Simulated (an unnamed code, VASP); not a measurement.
## One calculation of ZnSe, two programs

POSCAR

```
ZnSe
1.0
    0.0000000000      2.8338000000      2.8338000000
    2.8338000000      0.0000000000      2.8338000000
    2.8338000000      2.8338000000      0.0000000000
Zn Se
1 1
Direct
    0.0000000000      0.0000000000      0.0000000000
    0.7500000000      0.7500000000      0.7500000000
```

INCAR.step1

```
PREC = Accurate
ENCUT = 600
ISMEAR = -1
SIGMA = 0.1
LREAL = False
LASPH = True
NELM = 100
GGA = PE
ALGO = Normal
EDIFF = 1E-4
LWAVE = True
LCHARG = False
```

File INCAR.step2:

```
PREC = Accurate
ENCUT = 600
EDIFF = 1E-6
ISMEAR = -1
SIGMA = 0.1
LREAL = False
LASPH = True
NELM = 100
ALGO = Normal
ISIF = 3
LWAVE = False
LCHARG = False
METAGGA = R2SCAN
LMIXTAU = True
IBRION = 2
NSW = 100
EDIFFG = -0.002
ISTART = 1
```

Contents of KPOINTS:

```
regular mesh
0
Gamma
  14 14 14
```

Input for the unnamed code:

```yaml
crystal:
  lattice:
    - [0.0, 2.8338, 2.8338]
    - [2.8338, 0.0, 2.8338]
    - [2.8338, 2.8338, 0.0]
  atoms:
    - { symbol: Zn, position: [0.0, 0.0, 0.0] }
    - { symbol: Se, position: [0.75, 0.75, 0.75] }
kpoints:
  mp_grid: { grid: [14, 14, 14] }
scf:
  occupations: { method: fermi_dirac, width: 0.1 }
hamiltonian:
  xc: r2scan
  pseudopotentials: { kind: paw }
relax:
  f_tol: 0.002
  max_steps: 80
  cell: {}
output:
  forces: true
  stress: true
```

Alike in both runs: task relaxation of cell and atoms; functional r2SCAN; k mesh 14 × 14 × 14; occupations fermi-dirac, width 0.1 eV; no spin polarisation.

|  | VASP | unnamed code |
| --- | --- | --- |
| version | VASP 6.6.1 | unnamed code |
| potentials or method | VASP PAW PBE potentials, release 64 (Zn, Se) | PAW with the unnamed code's default frozen-core files, scalar-relativistic |
| plane-wave cutoff (eV) | 600 | 500 |
| valence electrons in the cell | 18 | 28 |

|  | VASP | unnamed code | unnamed code less VASP |
| --- | --- | --- | --- |
| relaxed volume (Å³/atom) | 22.75 | 22.74 | -0.012 |
| relaxed length of the cell vector where the two differ most in proportion (Å) | 4.007 | 4.006 | -0.0007 |

VASP's potentials were made for PBE, not for r2SCAN. VASP's potentials hold 18 valence electrons a cell and the unnamed code's 28, so a difference there can come from the potentials and not from the codes.

How long it took:

|  | unnamed code | VASP |
| --- | --- | --- |
| wall time | 27 s | not given |
| run on | 1 thread | 1 core |
| processor | Intel Xeon 6975P-C (Granite Rapids) | Intel Xeon 8259CL |
| launch command | `dft run input.yaml --threads 1 --pin off --max-ram 3072MiB --backend cpu --events-out ev --progress --plain --runs-dir out` | `mpirun -np 1 vasp_std > vasp.out` |

Each time is that of a single run on a shared host, so it is rough. The unnamed code's time covers its whole relaxation, of 3 steps. The unnamed code was a development build. These times show the scale of the cost.
